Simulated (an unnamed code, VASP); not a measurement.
## One calculation of LaBr, two programs

```
La Br
1.0
     2.13274    1.23134   10.97784
    -2.13274    1.23134   10.97784
     0.00000   -2.46267   10.97784
La Br
2 2
Cartesian
  0.0000 0.0000 28.9850
  0.0000 0.0000 3.9485
  0.0000 0.0000 20.0047
  0.0000 0.0000 12.9288
```

Change from the starting cell: volume scaled by 1.1, no spin polarisation, PAW files.

Alike in both runs: task single point; functional LDA; k mesh 8 × 8 × 8; occupations fermi-dirac, width 0.05 eV; no spin polarisation.

|  | VASP | unnamed code |
| --- | --- | --- |
| version | VASP 6.6.1 | unnamed code |
| potentials or method | VASP PAW LDA potentials, release 64 (La, Br) | PAW with the unnamed code's default frozen-core files, scalar-relativistic |
| plane-wave cutoff (eV) | 520 | 420 |
| valence electrons in the cell | 36 | 36 |

The unnamed code gave:

* pressure (GPa): -4.7
* traceless stress, the component that is largest in VASP (GPa): 0.34
* rms of the force components (eV/Å): 0.360

Question: Which values does VASP return?

Answer: Pressure (GPa): -4.7; traceless stress, the component that is largest in VASP (GPa): 0.33; rms of the force components (eV/Å): 0.361.

LDA's correlation is that of Perdew and Zunger in VASP and of Perdew and Wang (1992) in the unnamed code. Atom by atom the forces differ by 0.002 eV/Å (rms over components).

Spin-orbit coupling is off throughout.

Cost of the runs:

|  | VASP | unnamed code |
| --- | --- | --- |
| wall time | not given | 11 s |
| run on | 1 core | 2 threads |
| processor | Intel Xeon 6975P-C (Granite Rapids) | Arm Neoverse V1 |
| launch command | `mpirun -np 1 vasp_std > vasp.out` | `dft run input.yaml --threads 2 --pin off --max-ram 6144MiB --backend cpu --events-out ev --progress --plain --runs-dir out` |

Each time is that of a single run on a host shared with other jobs, which can slow it. A run may also have computed things that aren't shown. The unnamed code was a development build. These times show the scale of the cost.
